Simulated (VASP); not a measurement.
# I: single point with r2SCAN

Crystal: I.

```
I
1.0
     3.17654    0.00000    0.00000
    -1.58827    2.75096    0.00000
     0.00000    0.00000    5.86851
I
2
Direct
  0.33333 0.66667 0.25000
  0.66667 0.33333 0.75000
```

```
Program             : VASP 6.6.1
Task                : single point
Functional          : r2SCAN
Potentials or basis : VASP PAW PBE potentials, release 64 (I)
Cutoff              : 520 eV
k mesh              : 7 × 7 × 4
Occupations         : fermi-dirac, width 0.05 eV
Spin                : no spin polarisation
```

| Item | Value |
| --- | --- |
| Pressure | 19.9 GPa |
| Band gap on the k mesh | zero (bands 7 and 8 overlap by 4.10 eV) |

Levels at points of the mesh, in eV from the Fermi level:
| k point | band 4 | band 5 | band 6 | band 7 | band 8 | band 9 | band 10 | band 11 |
| --- | --- | --- | --- | --- | --- | --- | --- | --- |
| (0.00, 0.00, 0.00) | 0.51 | 1.86 | 1.86 | 2.71 | 2.71 | 7.73 | 8.87 | 10.58 |
| (0.00, 0.00, 0.50) | -3.97 | 2.27 | 2.27 | 2.27 | 2.27 | 9.49 | 9.49 | 10.64 |

Run time: 46 s on 1 thread of Intel(R) Xeon(R) Platinum 8259CL CPU @ 2.50GHz (Skylake/Cascade Lake), with other jobs on the host, peak memory 0.17 GiB.

Caveat: the cell stands under pressure; the PAW data sets were made with another functional, which shifts forces and pressure a little; spin-orbit coupling is left out, which moves the levels of the heavy elements.
